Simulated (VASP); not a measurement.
# CNH5: single point with PBE

CNH5, in a box:

```
C N H
1.0
    14.00000    0.00000    0.00000
     0.00000   14.50000    0.00000
     0.00000    0.00000   15.00000
C N H
1 1 5
Cartesian
  6.3146 7.3115 7.2554
  7.7362 7.1034 6.9594
  5.7166 6.5976 6.6735
  6.0218 8.3182 6.9286
  6.0295 7.2045 8.3184
  8.0261 6.1705 7.2549
  8.3083 7.7587 7.4932
```

* Program: VASP 6.6.1
* Task: single point
* Functional: PBE
* Potentials or basis: VASP PAW PBE potentials, release 64 (C, N, H)
* Cutoff: 520 eV
* k mesh: 1 × 1 × 1
* Occupations: gaussian, width 0.005 eV
* Spin: no spin polarisation
* Dipole correction: no
* Further INCAR settings: ALGO = Normal; EDIFF = 1e-06; NBANDS = 16; ISYM = 0; NELMDL = -8

```json
{
 "Largest force": "0.061 eV/Å",
 "Gap between the frontier levels": "4.77 eV"
}
```

Forces on the atoms (eV/Å):
```
C   -0.012  0.004 -0.013
N    0.039 -0.014  0.045
H   -0.014 -0.013 -0.012
H   -0.009  0.021 -0.006
H   -0.009 -0.002  0.027
H    0.002 -0.004 -0.021
H    0.003  0.008 -0.020
```

Levels at points of the mesh, in eV from the valence-band top:
```tsv
k point	band 5	band 6	band 7	band 8	band 9	band 10
(0.00, 0.00, 0.00)	-4.28	-3.35	0.00	4.77	5.43	5.64
```

It took 4 min on 1 thread of Intel Xeon 8481C (shared host), peak memory 1.9 GiB.
